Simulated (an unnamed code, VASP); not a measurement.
# One calculation of MgZn2O3, two programs

Contents of INCAR:

```
SYSTEM = MgZn2O3
  PREC = Accurate
  ENCUT = 840
  EDIFF = 1E-6
  ISMEAR = 0
  SIGMA = 0.01
  LREAL = .False.
  LASPH = .True.
  NELM = 120
  ALGO = Normal
  ISIF = 2
  LWAVE = .False.
  LCHARG = .False.
  NBANDS = 35
  GGA_COMPAT = .False.
```

The input KPOINTS:

```
Automatic mesh
0
Gamma
  12 12 4
  0 0 0
```

Contents of POSCAR:

```
MgZn2O3
1.0
    3.0057061992      0.0000000000      0.0000000000
   -1.5028530996      2.6030179248      0.0000000000
    0.0000000000      0.0000000000      7.3429055976
Mg Zn O
1 2 3
Direct
    0.0000000000      0.0000000000      0.0000000000
    0.3333333333      0.6666666667      0.6682898340
    0.6666666667      0.3333333333      0.3317101660
    0.3333333333      0.6666666667      0.1613721611
    0.6666666667      0.3333333333      0.8386278389
    0.0000000000      0.0000000000      0.5000000000
```

Input for the unnamed code:

```yaml
crystal:
  lattice:
    - [3.0057061992, 0.0, 0.0]
    - [-1.5028530996, 2.6030179248, 0.0]
    - [0.0, 0.0, 7.3429055976]
  atoms:
    - { symbol: Mg, position: [0.0, 0.0, 0.0] }
    - { symbol: Zn, position: [0.3333333333, 0.6666666667, 0.668289834] }
    - { symbol: Zn, position: [0.6666666667, 0.3333333333, 0.331710166] }
    - { symbol: O, position: [0.3333333333, 0.6666666667, 0.1613721611] }
    - { symbol: O, position: [0.6666666667, 0.3333333333, 0.8386278389] }
    - { symbol: O, position: [0.0, 0.0, 0.5] }
kpoints:
  mp_grid: { grid: [12, 12, 4] }
  band_path:
    path:
      - [0.0, 0.0, 0.0]
      - [0.5, 0.0, 0.0]
      - [0.3333333333, 0.3333333333, 0.0]
      - [0.0, 0.0, 0.5]
      - [0.5, 0.0, 0.5]
      - [0.3333333333, 0.3333333333, 0.5]
    npoints: 1
hamiltonian:
  xc: lda
scf:
  occupations: { method: fixed }
  n_extra_bands: 5
output:
  forces: true
  stress: true
  eigenvalues: true
  write_density: true
  write_potential: true
  elf: true
  volumetric_format: npy
```

Alike in both runs: task single point; functional LDA; k mesh 12 × 12 × 4; no spin polarisation.

|  | VASP | unnamed code |
| --- | --- | --- |
| version | VASP 6.6.1 | unnamed code |
| potentials or method | VASP PAW LDA potentials, release 64 (Mg_sv, Zn, O) | plane waves, PAW |
| plane-wave cutoff (eV) | 840 | 420 |
| occupations | gaussian, width 0.01 eV | fixed |
| valence electrons in the cell | 52 | 52 |

|  | VASP | unnamed code | unnamed code less VASP |
| --- | --- | --- | --- |
| gap on the k mesh at the Fermi level (eV) | 1.93 | 1.92 | -0.003 |
| pressure (GPa) | -5.7 | -6.7 | -0.96 |
| traceless stress, the component that is largest in VASP (GPa) | -0.33 | -0.32 | +0.011 |
| rms of the force components (eV/Å) | 0.026 | 0.031 | +0.0051 |

LDA's correlation is that of Perdew and Zunger in VASP and of Perdew and Wang (1992) in the unnamed code. Atom by atom the forces differ by 0.006 eV/Å (rms over components).

Run times:

- unnamed code: 1.5 s of wall time on 4 threads of an Intel Xeon 6975P-C (Granite Rapids), started by `dft run input.yaml --threads 4 --pin off --max-ram 5529MiB --backend cpu --events-out ev --progress --plain --runs-dir out`.

Each time is that of a single run on a shared host, so it is rough. A time includes anything else that the run computed. The unnamed code was a development build.
